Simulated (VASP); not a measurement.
Wanted: the native input for a VASP 6.6.1 run.

* Task: single point
* Functional: PBEsol
* Potentials or basis: VASP PAW PBE potentials, release 64 (Os_sv_GW)
* Cutoff: 560 eV
* k mesh: 18 × 18 × 10
* Occupations: gaussian, width 0.1 eV
* Spin: no spin polarisation
* Dipole correction: no
* Further INCAR settings: ALGO = Normal; EDIFF = 1e-06; NBANDS = 23

The structure of Os lies in POSCAR:

```
Os
1.0
    2.6689646700      0.0000000000      0.0000000000
   -1.3344823350      2.3113912060      0.0000000000
    0.0000000000      0.0000000000      4.2333531203
Os
2
Direct
    0.3333333333      0.6666666667      0.2500000000
    0.6666666667      0.3333333333      0.7500000000
```

These files were run (other wordings do the same):

INCAR

```
PREC = Accurate
ENCUT = 560
EDIFF = 1E-6
ISMEAR = 0
SIGMA = 0.1
LREAL = F
LASPH = T
NELM = 120
ALGO = Normal
ISIF = 2
LWAVE = F
LCHARG = F
GGA = PS
NBANDS = 23
GGA_COMPAT = F
```

KPOINTS

```
regular mesh
0
Gamma
  18 18 10
```

Potentials or basis: VASP PAW PBE potentials, release 64 (Os_sv_GW).

The run is started by

```console
$ cat potpaw_PBE.64/Os_sv_GW/POTCAR > POTCAR
$ mpirun -np 1 vasp_std > vasp.out
```

It gave:

```json
{
  "Pressure": "29.6 GPa",
  "Band gap on the k mesh": "zero (bands 16 and 17 overlap by 4.45 eV)"
}
```

Caveat: the cell stands under pressure; the PAW data sets were made with another functional, which shifts forces and pressure a little; spin-orbit coupling is left out, which moves the levels of the heavy elements.

Run time: 42 s on 1 thread of Intel(R) Xeon(R) 6975P-C (Granite Rapids) (shared host), peak memory 0.26 GiB.
